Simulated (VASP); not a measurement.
A run of VASP 6.6.1 is set up as follows.

Contents of INCAR:

```
  PREC = Accurate
  ENCUT = 520
  EDIFF = 1E-6
  ISMEAR = 0
  SIGMA = 0.15
  LREAL = F
  LASPH = T
  NELM = 60
  ALGO = Normal
  ISIF = 2
  LWAVE = F
  LCHARG = F
  GGA = PS
  NBANDS = 20
```

Contents of KPOINTS:

```
regular mesh
0
Gamma
  21 21 12
```

File POSCAR:

```
Mn
1.0
    2.4091363974      0.0000000000      0.0000000000
   -1.2045681987      2.0863733214      0.0000000000
    0.0000000000      0.0000000000      3.9054091500
Mn
2
Direct
    0.6666666667      0.3333333333      0.7500000000
    0.3333333333      0.6666666667      0.2500000000
```

Potentials or basis: VASP PAW PBE potentials, release 64 (Mn_pv).

Command:

```console
$ cat potpaw_PBE.64/Mn_pv/POTCAR > POTCAR
$ mpirun -np 1 vasp_std > vasp.out
```

Problem. Estimate the band gap on the k mesh.

Solution. Zero (band 13 reaches 12.64 eV, above the bottom of band 14 at 10.35 eV).

Problem. What does it give for the pressure?

Solution. 17.4 GPa.

Stress tensor (GPa, compression positive):
```
17.85  0.00  0.00
 0.00 17.85  0.00
 0.00  0.00 16.48
```

Caveat: the cell differs from its parent crystal (strain -0.030 along x and y, -0.030 along z); the PAW data sets were made with another functional, which shifts forces and pressure a little; the run has no spin polarisation. Spin polarisation is off, so any magnetic state and its effect on volume and gap are missing.

Run time: the PBEsol single point behind this (2 atoms in its input) took 38 s of wall time on one MPI rank of Intel Xeon 6975P-C (Granite Rapids). The host was shared, so the time is rough.
